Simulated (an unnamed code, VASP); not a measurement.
BiP in VASP and in the unnamed code

File POSCAR:

```
BiP
1.0
    4.4170372948      0.0000000000      0.0000000000
    0.0000000000      3.9988837815      0.0000000000
    0.0000000000      0.0000000000     29.7541670231
P Bi
2 2
Direct
    0.0231161908      0.0000000000      0.3557220423
    0.9768838092      0.0000000000      0.2828439773
    0.4216091413      0.5000000000      0.3694560693
    0.5783908587      0.5000000000      0.2691099503
```

File INCAR.step1:

```
PREC = Accurate
ENCUT = 400
EDIFF = 1E-5
ISMEAR = -1
SIGMA = 0.02
LREAL = False
LASPH = True
NELM = 120
ALGO = Normal
ISIF = 2
LWAVE = True
LCHARG = False
LDIPOL = True
IDIPOL = 3
DIPOL = 0.5 0.5 0.319
GGA = PE
NBANDS = 28
GGA_COMPAT = False
NELMDL = -8
```

Contents of INCAR.step2:

```
PREC = Accurate
ENCUT = 400
EDIFF = 1E-6
ISMEAR = -1
SIGMA = 0.02
LREAL = False
LASPH = True
NELM = 120
ALGO = Normal
ISIF = 2
LWAVE = False
LCHARG = False
LDIPOL = True
IDIPOL = 3
DIPOL = 0.5 0.5 0.319
GGA = PE
LHFCALC = True
HFSCREEN = 0.2079
PRECFOCK = Normal
ISTART = 1
NBANDS = 28
GGA_COMPAT = False
```

KPOINTS

```
regular mesh
0
Gamma
  4 4 1
```

Input for the unnamed code:

```yaml
crystal:
  lattice:
    - [4.4170372948, 0.0, 0.0]
    - [0.0, 3.9988837815, 0.0]
    - [0.0, 0.0, 29.7541670231]
  atoms:
    - { symbol: P, position: [0.0231161908, 0.0, 0.3557220423] }
    - { symbol: Bi, position: [0.4216091413, 0.5, 0.3694560693] }
    - { symbol: Bi, position: [0.5783908587, 0.5, 0.2691099503] }
    - { symbol: P, position: [0.9768838092, 0.0, 0.2828439773] }
  periodic: [true, true, false]
kpoints:
  mp_grid: { grid: [4, 4, 1] }
  band_path:
    path:
      - [0.0, 0.0, 0.0]
      - [0.5, 0.0, 0.0]
      - [0.5, 0.5, 0.0]
      - [0.0, 0.5, 0.0]
      - [0.4, 0.0, 0.0]
      - [0.417969, 0.0, 0.0]
    npoints: 1
hamiltonian:
  xc: hse06
scf:
  occupations: { method: fermi_dirac, width: 0.02 }
  n_extra_bands: 5
output:
  forces: true
  stress: true
  eigenvalues: true
```

Change from the starting cell: uniaxial_x strain -3.0%.

Alike in both runs: task single point; functional HSE06; k mesh 4 × 4 × 1; occupations fermi-dirac, width 0.02 eV; no spin polarisation.

|  | VASP | unnamed code |
| --- | --- | --- |
| version | VASP 6.6.1 | unnamed code |
| potentials or method | VASP PAW PBE potentials, release 64 (P, Bi_d) | plane waves, PAW |
| plane-wave cutoff (eV) | 400 | 420 |
| valence electrons in the cell | 40 | 40 |

The unnamed code gave:

- rms of the force components (eV/Å): 0.156

**Question.** What did VASP give for the same quantities?

**Answer.** rms of the force components (eV/Å): 0.159.

The unnamed code's warnings: stress exchange threshold loose, stress scf threshold loose.

Neither program's run includes spin-orbit coupling.

Cost of the runs:

|  | VASP | unnamed code |
| --- | --- | --- |
| wall time | not given | 147 s |
| run on | 1 core | 4 threads |
| processor | Intel Xeon 8259CL | AMD EPYC 9R45 (Zen 5) |
| launch command | `mpirun -np 1 vasp_std > vasp.out` | `dft run input.yaml --threads 4 --pin off --max-ram 5529MiB --backend cpu --events-out ev --progress --plain --runs-dir out` |

Each run was timed once on a host shared with other jobs, which can slow it. A run may also have computed things that aren't shown. The unnamed code was a development build. These times show the scale of the cost.
